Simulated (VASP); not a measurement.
SnTe, 2 atoms in the cell. It takes space group R-3m (No. 166, trigonal). Conventional cell: a = 4.271 Å, b = 4.271 Å, c = 11.640 Å, α = 90.00°, β = 90.00°, γ = 120.00°. Within 4.1 Å of Sn (site symmetry -3m) lie 6 Te at 3.14 Å. Within 4.1 Å of Te (site symmetry -3m) lie 6 Sn at 3.14 Å.  This cell differs from its parent crystal: epitaxial 111 strain -5.3%.

| Property | Result |
| --- | --- |
| Program | VASP 6.6.1 |
| Task | single point |
| Functional | r2SCAN |
| Potentials or basis | VASP PAW PBE potentials, release 64 (Sn_d, Te) |
| Cutoff | 550 eV |
| k mesh | 8 × 8 × 8 |
| Occupations | fermi-dirac, width 0.02 eV |
| Spin | no spin polarisation |
| Dipole correction | no |
| Further INCAR settings | ALGO = Normal; EDIFF = 1e-06; NBANDS = 17 |

Potentials or basis: VASP PAW PBE potentials, release 64 (Sn_d, Te).

Launch:

```sh
$ cat potpaw_PBE.64/Sn_d/POTCAR potpaw_PBE.64/Te/POTCAR > POTCAR
$ cp INCAR.step1 INCAR
$ mpirun -np 1 vasp_std > vasp.out
$ cp INCAR.step2 INCAR
$ mpirun -np 1 vasp_std > vasp.out
```

Hardware: 1 thread of Intel(R) Xeon(R) Processor (Emerald Rapids), with other jobs on the host.

Problem. Estimate the wall time of this run.

Solution. It took 3.5 min on 1 thread of Intel(R) Xeon(R) Processor (Emerald Rapids), on a shared host, peak memory 0.26 GiB. Counts: k points 65.
